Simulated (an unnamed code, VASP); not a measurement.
## Two plane-wave programs on PtSe

```xyz
2
Lattice="0.0000 3.0374 3.0374 3.0374 0.0000 3.0374 3.0374 3.0374 0.0000" Properties=species:S:1:pos:R:3 pbc="T T T"
Pt    0.0000    0.0000    0.0000
Se    1.5187    1.5187    1.5187
```

Alike in both runs: task relaxation of cell and atoms; functional r2SCAN; dispersion rVV10; k mesh 8 × 8 × 8; occupations fermi-dirac, width 0.05 eV; no spin polarisation.

```csv
,VASP,unnamed code
version,VASP 6.6.1,unnamed code
potentials or method,"VASP PAW PBE potentials, release 64 (Pt, Se)",unnamed-code PAW
plane-wave cutoff (eV),600,500
valence electrons in the cell,16,34
```

The unnamed code gave:

| Property | Result |
| --- | --- |
| gap on the k mesh at the Fermi level, each at its own relaxed structure (eV) | none |
| relaxed volume (Å³/atom) | 22.18 |
| relaxed cell length with the largest relative difference (Å) | 3.973 |

**Question.** Which values does VASP return?

**Answer.** gap on the k mesh at the Fermi level, each at its own relaxed structure (eV): none; relaxed volume (Å³/atom): 22.25; relaxed cell length with the largest relative difference (Å): 3.978.

VASP's potentials were made for PBE, not for r2SCAN. A gap of «none» marks a metal or a gap that the smearing closes. VASP's potentials hold 16 valence electrons a cell and the unnamed code's 34, so a difference there can come from the potentials and not from the codes.

Spin-orbit coupling is off throughout. Noted on VASP's run: the volume moved by over 15 %. Noted on the unnamed code's run: the volume moved by over 15 %; the plane-wave basis is chosen anew once the cell has moved, so the energies of steps on either side of that aren't comparable.

Run times:

- unnamed code: 36 s of wall time on 2 threads of an Arm Neoverse V2, started by `dft run input.yaml --threads 2 --pin off --max-ram 5632MiB --backend cpu --events-out ev --progress --plain --runs-dir out`.

Each run was timed once on a shared host, so it is rough. The unnamed code's time covers its whole relaxation, of 6 steps. The unnamed code was a development build.
